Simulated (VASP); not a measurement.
Crystal: MoS2.

```xyz
3
Lattice="1.5876 0.9166 6.1939 -1.5876 0.9166 6.1939 0.0000 -1.8332 6.1939" Properties=species:S:1:pos:R:3 pbc="T T T"
Mo    0.0000    0.0000    0.0018
S     0.0000    0.0000    4.6416
S     0.0000    0.0000    7.7507
```

Base run:

* Program: VASP 6.6.1
* Functional: PBEsol
* Potentials or basis: VASP PAW PBE potentials, release 64 (Mo_sv, S)
* Cutoff: 520 eV
* k mesh: 6 × 6 × 6
* Occupations: gaussian, width 0.01 eV
* Spin: no spin polarisation

Its results: band gap on the k mesh 0.93 eV (least direct gap 1.69 eV); pressure -2.5 GPa; largest force 0.143 eV/Å.

Task: The run is repeated on the same cell with these changes: k mesh from 6 × 6 × 6 to 5 × 5 × 5. What comes out?

Result: Band gap on the k mesh 0.99 eV (least direct gap 2.16 eV); pressure -2.5 GPa; largest force 0.141 eV/Å.

Caveats: some runs use coarse meshes; the PAW data sets were made with another functional, which shifts forces and pressure a little.

A k mesh can miss the band edges.

Of two timed runs behind this (PBEsol single point; inputs of 3 atoms), the shorter needed 28 s of wall time and the longer 43 s, on one MPI rank of Intel Xeon 6975P-C (Granite Rapids). Launch command: `mpirun -np 1 vasp_std > vasp.out`. The hosts were shared with other jobs, which can slow a run.
